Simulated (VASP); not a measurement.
# Sn3IrO8 (Cmmm) in VASP: single point with PBEsol+U

Aim: the single point of Sn3IrO8 with PBEsol+U.

All numbers are computed with VASP 6.6.1; they aren't measurements. Logs are shortened: lines on timing, memory, paths and dates and some standing lists are left out, and cuts for length are marked.

## (1) The cell of the first run

It takes space group Cmmm (No. 65, orthorhombic). Conventional cell: a = 6.700 Å, b = 6.700 Å, c = 6.373 Å, α = 90.00°, β = 90.00°, γ = 90.00°. Within 2.6 Å of Ir (site symmetry mmm) lie 6 O at 1.99 to 2.01 Å. Within 2.7 Å of Sn (site symmetry mmm) lie 6 O at 2.06 to 2.07 Å. Within 2.7 Å of Sn (site symmetry mm2) lie 6 O at 2.06 to 2.09 Å. Within 2.6 Å of O (site symmetry m2m) lie 1 Ir at 1.99 Å and 2 Sn at 2.09 Å. O (site symmetry m2m) has 3 Sn at 2.06 Å and 1 O at 2.58 Å within 2.7 Å. O (site symmetry m) has 1 Ir at 2.01 Å and 2 Sn at 2.07 Å and 1 O at 2.55 Å within 2.7 Å.

## (2) Single point, PBEsol+U, collinear spin

File INCAR:

```
SYSTEM = Sn3IrO8
  PREC = Accurate
  ENCUT = 700
  EDIFF = 1E-6
  ISMEAR = 0
  SIGMA = 0.05
  LREAL = .False.
  LASPH = .True.
  NELM = 200
  ALGO = Normal
  ISIF = 2
  LWAVE = .False.
  LCHARG = .False.
  ISPIN = 2
  MAGMOM = 5 0 0 0 0 0 0 0 0 0 0 0
  LORBIT = 11
  LMAXMIX = 4
  LDAU = .True.
  LDAUTYPE = 2
  LDAUL = 2 -1 -1
  LDAUU = 2 0 0
  LDAUJ = 0 0 0
  LDAUPRINT = 1
  GGA = PS
  NBANDS = 70
  GGA_COMPAT = .False.
```

File KPOINTS:

```
regular mesh
0
Gamma
  4 4 3
  0 0 0
```

File POSCAR:

```
Sn3IrO8
1.0
    4.7373500000      0.0000000000      0.0000000000
    0.0000000000      4.7373500000      0.0000000000
    0.0000000000      0.0000000000      6.3728000000
Ir Sn O
1 3 8
Direct
    1.0000000000      1.0000000000      0.0000000000
    1.0000000000      1.0000000000      0.5000000000
    0.5000000000      0.5000000000      0.2480852912
    0.5000000000      0.5000000000      0.7519147088
    0.2968981925      0.2968981925      0.0000000000
    0.3076883062      0.3076883062      0.5000000000
    0.1906566102      0.8093433898      0.2437520800
    0.1906566102      0.8093433898      0.7562479200
    0.7031018075      0.7031018075      0.0000000000
    0.6923116938      0.6923116938      0.5000000000
    0.8093433898      0.1906566102      0.2437520800
    0.8093433898      0.1906566102      0.7562479200
```

Potentials or basis: VASP PAW PBE potentials, release 64 (Ir_sv_GW, Sn_d, O).

Launch:

```
> cat potpaw_PBE.64/Ir_sv_GW/POTCAR potpaw_PBE.64/Sn_d/POTCAR potpaw_PBE.64/O/POTCAR > POTCAR
> mpirun -np 1 vasp_std > vasp.out
```

OUTCAR:

```text
SYSTEM = Sn3IrO8
   PREC = Accurate
   ENCUT = 700
   EDIFF = 1E-6
   ISMEAR = 0
   LREAL = .False.
   LASPH = .True.
   NELM = 200
   ISIF = 2
   ISPIN = 2
   LORBIT = 11
   GGA = PS

 ion  position               nearest neighbor table
   1  0.000  0.000  0.000-   5 1.99   9 1.99   8 2.01   7 2.01  11 2.01  12 2.01   2 3.19   2 3.19

   2  0.000  0.000  0.500-   6 2.06  10 2.06   8 2.07   7 2.07  11 2.07  12 2.07   1 3.19   1 3.19
                             4 3.71   3 3.71   3 3.71   4 3.71   3 3.71   4 3.71   3 3.71   4 3.71
   3  0.500  0.500  0.248-   6 2.06  10 2.06   7 2.07  11 2.07   5 2.09   9 2.09   4 3.16   4 3.21
                             2 3.71   2 3.71   2 3.71   2 3.71
   4  0.500  0.500  0.752-   6 2.06  10 2.06   8 2.07  12 2.07   5 2.09   9 2.09   3 3.16   3 3.21
                             2 3.71   2 3.71   2 3.71   2 3.71
   5  0.297  0.297  0.000-   1 1.99   3 2.09   4 2.09
   6  0.308  0.308  0.500-   3 2.06   4 2.06   2 2.06
   7  0.191  0.809  0.244-   1 2.01   3 2.07   2 2.07
   8  0.191  0.809  0.756-   1 2.01   4 2.07   2 2.07
   9  0.703  0.703  0.000-   1 1.99   3 2.09   4 2.09
  10  0.692  0.692  0.500-   3 2.06   4 2.06   2 2.06
  11  0.809  0.191  0.244-   1 2.01   3 2.07   2 2.07
  12  0.809  0.191  0.756-   1 2.01   4 2.07   2 2.07

  LATTYP: Found a simple tetragonal cell.
 ALAT       =     4.7373500000
 C/A-ratio  =     1.3452246509

  Lattice vectors:

 A1 = (   4.7373500000,   0.0000000000,   0.0000000000)
 A2 = (   0.0000000000,   4.7373500000,   0.0000000000)
 A3 = (   0.0000000000,   0.0000000000,   6.3728000000)

Analysis of symmetry for initial positions (statically):
=====================================================================
 Subroutine PRICEL returns:
 Original cell was already a primitive cell.

 Routine SETGRP: Setting up the symmetry group for a
 simple tetragonal supercell.

 Subroutine GETGRP returns: Found  8 space group operations
 (whereof  8 operations were pure point group operations)
 out of a pool of 16 trial point group operations.

The static configuration has the point symmetry D_2h.

Analysis of symmetry for dynamics (positions and initial velocities):
=====================================================================
 Subroutine PRICEL returns:
 Original cell was already a primitive cell.

 Routine SETGRP: Setting up the symmetry group for a
 simple tetragonal supercell.

 Subroutine GETGRP returns: Found  8 space group operations
 (whereof  8 operations were pure point group operations)
 out of a pool of 16 trial point group operations.

The dynamic configuration has the point symmetry D_2h.

Analysis of structural, dynamic, and magnetic symmetry:
=====================================================================
 Subroutine PRICEL returns:
 Original cell was already a primitive cell.

 Routine SETGRP: Setting up the symmetry group for a
 simple tetragonal supercell.

 Subroutine GETGRP returns: Found  8 space group operations
 (whereof  8 operations were pure point group operations)
 out of a pool of 16 trial point group operations.

The overall configuration has the point symmetry D_2h.

 Subroutine INISYM returns: Found  8 space group operations
 (whereof  8 operations are pure point group operations),
 and found     1 'primitive' translations

[... 141 lines left out ...]
  volume of cell :      143.02
 maximum number of plane-waves:      6044
 NGX is ok and might be reduce to    42

atom =   1  type =  1  l = 2

 onsite density matrix

spin component  1

  0.5515  0.0000  0.2190  0.0000  0.0000
  0.0000  0.6376  0.0000  0.2395  0.0000
  0.2190  0.0000  0.6965  0.0000  0.0000
  0.0000  0.2395  0.0000  0.6376  0.0000
  0.0000  0.0000  0.0000  0.0000  0.8955

spin component  2

  0.5477  0.0000  0.2251  0.0000  0.0000
  0.0000  0.6271  0.0000  0.2452  0.0000
  0.2251  0.0000  0.6830  0.0000  0.0000
  0.0000  0.2452  0.0000  0.6271  0.0000
  0.0000  0.0000  0.0000  0.0000  0.2837

 occupancies and eigenvectors

  o =  0.2837  v =  0.0000  0.0000  0.0000  0.0000  0.0000  0.0000 -0.0000 -0.0000  0.0000  1.0000      0.0000  0.0000  0.0000  0.0000  0.0000  0.0000  0.0000  0.0000  0.0000  0.0000
  o =  0.3803  v =  0.0000  0.0000  0.0000  0.0000  0.0000 -0.8025 -0.0000  0.5967  0.0000  0.0000      0.0000  0.0000  0.0000  0.0000  0.0000  0.0000  0.0000  0.0000  0.0000  0.0000
  o =  0.3819  v =  0.0000  0.0000  0.0000  0.0000  0.0000  0.0000  0.7071  0.0000 -0.7071  0.0000      0.0000  0.0000  0.0000  0.0000  0.0000  0.0000  0.0000  0.0000  0.0000  0.0000
  o =  0.3934  v =  0.8106 -0.0000 -0.5855  0.0000  0.0000  0.0000  0.0000  0.0000  0.0000  0.0000      0.0000  0.0000  0.0000  0.0000  0.0000  0.0000  0.0000  0.0000  0.0000  0.0000
  o =  0.3981  v =  0.0000  0.7071  0.0000 -0.7071  0.0000  0.0000  0.0000  0.0000  0.0000  0.0000      0.0000  0.0000  0.0000  0.0000  0.0000  0.0000  0.0000  0.0000  0.0000  0.0000
  o =  0.8504  v =  0.0000  0.0000  0.0000  0.0000  0.0000 -0.5967  0.0000 -0.8025  0.0000 -0.0000      0.0000  0.0000  0.0000  0.0000  0.0000  0.0000  0.0000  0.0000  0.0000  0.0000
  o =  0.8547  v =  0.5855  0.0000  0.8106  0.0000 -0.0000  0.0000  0.0000  0.0000  0.0000  0.0000      0.0000  0.0000  0.0000  0.0000  0.0000  0.0000  0.0000  0.0000  0.0000  0.0000
  o =  0.8724  v =  0.0000  0.0000  0.0000  0.0000  0.0000  0.0000 -0.7071  0.0000 -0.7071 -0.0000      0.0000  0.0000  0.0000  0.0000  0.0000  0.0000  0.0000  0.0000  0.0000  0.0000
  o =  0.8771  v =  0.0000 -0.7071  0.0000 -0.7071 -0.0000  0.0000  0.0000  0.0000  0.0000  0.0000      0.0000  0.0000  0.0000  0.0000  0.0000  0.0000  0.0000  0.0000  0.0000  0.0000
  o =  0.8955  v =  0.0000 -0.0000  0.0000  0.0000  1.0000  0.0000  0.0000  0.0000  0.0000  0.0000      0.0000  0.0000  0.0000  0.0000  0.0000  0.0000  0.0000  0.0000  0.0000  0.0000

 number of electron     107.0000000 magnetization       0.9997912

 Free energy of the ion-electron system (eV)
  ---------------------------------------------------
  ext. energy  EPLUGINS =         0.00000000
  ---------------------------------------------------
  free energy    TOTEN  =       -80.49290224 eV

  energy without entropy =      -80.49290176  energy(sigma->0) =      -80.49290200

 E-fermi :   7.0486     XC(G=0): -11.6161

 val. band max:        6.9149436914   @ k =   0.0000   0.0000   0.0000
 cond. band min:       7.1882357379   @ k =   0.5000   0.0000   0.0000
 fundamental gap:      0.2732920465
 Fermi energy:         7.0485861003

 spin component 1

 k-point     1 :       0.0000    0.0000    0.0000
  band No.  band energies     occupation
      1     -86.4440      1.00000
      2     -43.4565      1.00000
      3     -43.3335      1.00000
      4     -42.9299      1.00000
      5     -15.3212      1.00000
      6     -15.2631      1.00000
[... 941 lines left out ...]
     64      14.6864      0.00000
     65      15.8479      0.00000
 Fermi energy:         7.0485861003

 spin component 2

 k-point     1 :       0.0000    0.0000    0.0000
  band No.  band energies     occupation
      1     -86.0849      1.00000
      2     -42.8760      1.00000
      3     -42.7656      1.00000
      4     -42.7526      1.00000
      5     -15.3144      1.00000
      6     -15.2524      1.00000
[... 941 lines left out ...]
     64      14.7236      0.00000
     65      15.8766      0.00000
 [bands above 65 left out]

------------------------ aborting loop because EDIFF is reached ----------------------------------------

  FORCE on cell =-STRESS in cart. coord.  units (eV):
  Direction    XX          YY          ZZ          XY          YZ          ZX
  --------------------------------------------------------------------------------------
  -------------------------------------------------------------------------------------
  Total       -2.0278124     -2.0278124      1.5606018     -0.7513163      0.0000000      0.0000000
  in kB      -22.7162756    -22.7162756     17.4824157     -8.4165128      0.0000000      0.0000000
  external PRESSURE =      -9.3167118 kB  Pullay stress =       0.0000000 kB

 VOLUME and BASIS-vectors are now :
 -----------------------------------------------------------------------------
  energy-cutoff  :      700.00
  volume of cell :      143.02
      direct lattice vectors                 reciprocal lattice vectors
     4.737350000  0.000000000  0.000000000     0.211088478  0.000000000  0.000000000
     0.000000000  4.737350000  0.000000000     0.000000000  0.211088478  0.000000000
     0.000000000  0.000000000  6.372800000     0.000000000  0.000000000  0.156916897

 POSITION                                       TOTAL-FORCE (eV/Angst)
 -----------------------------------------------------------------------------------
      0.00000      0.00000      0.00000        -0.000000     -0.000000      0.000000
      0.00000      0.00000      3.18640        -0.000000     -0.000000      0.000000
      2.36868      2.36868      1.58100        -0.000000     -0.000000      0.009477
      2.36868      2.36868      4.79180        -0.000000     -0.000000     -0.009477
      1.40651      1.40651      0.00000        -0.051452     -0.051452      0.000000
      1.45763      1.45763      3.18640        -0.009296     -0.009296     -0.000000
      0.90321      3.83414      1.55338        -0.027757      0.027757     -0.062410
      0.90321      3.83414      4.81942        -0.027757      0.027757      0.062410
      3.33084      3.33084      0.00000         0.051452      0.051452     -0.000000
      3.27972      3.27972      3.18640         0.009296      0.009296      0.000000
      3.83414      0.90321      1.55338         0.027757     -0.027757     -0.062410
      3.83414      0.90321      4.81942         0.027757     -0.027757      0.062410
 -----------------------------------------------------------------------------------
    total drift:                                0.000000     -0.000000     -0.000000

  FREE ENERGIE OF THE ION-ELECTRON SYSTEM (eV)
  ---------------------------------------------------
  free  energy   TOTEN  =       -80.4929022381 eV

  energy  without entropy=      -80.4929017645  energy(sigma->0) =      -80.49290200

 total charge

# of ion       s       p       d       f       tot
--------------------------------------------------
    1        3.704   6.120   6.130   0.060  16.013
    2        0.913   1.074  10.364   0.000  12.351
    3        0.898   1.080  10.362   0.000  12.340
    4        0.898   1.080  10.362   0.000  12.340
    5        1.547   3.460   0.000   0.000   5.007
    6        1.554   3.489   0.000   0.000   5.043
    7        1.548   3.467   0.000   0.000   5.015
    8        1.548   3.467   0.000   0.000   5.015
    9        1.547   3.460   0.000   0.000   5.007
   10        1.554   3.489   0.000   0.000   5.043
   11        1.548   3.467   0.000   0.000   5.015
   12        1.548   3.467   0.000   0.000   5.015
--------------------------------------------------
tot         18.808  37.120  37.218   0.060  93.205

 magnetization (x)

# of ion       s       p       d       f       tot
--------------------------------------------------
    1        0.036   0.003   0.647   0.000   0.688
    2       -0.002  -0.001   0.000   0.000  -0.003
    3       -0.002  -0.002   0.001   0.000  -0.003
    4       -0.002  -0.002   0.001   0.000  -0.003
    5        0.001   0.068   0.000   0.000   0.069
    6       -0.000   0.002   0.000   0.000   0.002
    7        0.001   0.028   0.000   0.000   0.029
    8        0.001   0.028   0.000   0.000   0.029
    9        0.001   0.068   0.000   0.000   0.069
   10       -0.000   0.002   0.000   0.000   0.002
   11        0.001   0.028   0.000   0.000   0.029
   12        0.001   0.028   0.000   0.000   0.029
--------------------------------------------------
tot          0.034   0.252   0.649   0.000   0.936
```

It took 6.8 min on 1 thread of Intel Xeon Platinum 8559C (Emerald Rapids), shared host; peak memory 0.57 GiB.

Results:

| Property | Result |
| --- | --- |
| Free energy | -80.4929 eV |
| Pressure | -0.9 GPa |
| Largest force | 0.074 eV/Å |
| Band gap on the k mesh | 0.27 eV (least direct gap 0.36 eV) |
| Net moment | 1.00 μB per cell |
| Site moments | Ir +0.69; Sn -0.00; O +0.07, +0.00, +0.03 (each value once) μB |
| Valence electrons inside the program's atomic spheres | Ir 16.01; Sn 12.35, 12.34 (each value once); O 5.01, 5.04 (each value once) |

Forces in eV/Å, atoms in the order of the input:
```
Ir   0.000  0.000  0.000
Sn   0.000  0.000  0.000
Sn   0.000  0.000  0.009
Sn   0.000  0.000 -0.009
O   -0.051 -0.051  0.000
O   -0.009 -0.009  0.000
O   -0.028  0.028 -0.062
O   -0.028  0.028  0.062
O    0.051  0.051  0.000
O    0.009  0.009  0.000
O    0.028 -0.028 -0.062
O    0.028 -0.028  0.062
```

Stress tensor (GPa, compression positive):
```
-2.27 -0.84  0.00
-0.84 -2.27  0.00
 0.00  0.00  1.75
```

Eigenvalues of the final occupation matrices:
```tsv
site	spin	trace	eigenvalues
site 1 d	1	3.42	0.39 0.40 0.85 0.88 0.90
site 1 d	2	2.77	0.28 0.38 0.38 0.85 0.87
```

Caveat: the PAW data sets were made with another functional, which shifts forces and pressure a little; spin-orbit coupling is left out, which moves the levels of the heavy elements. A k mesh can miss the band edges.
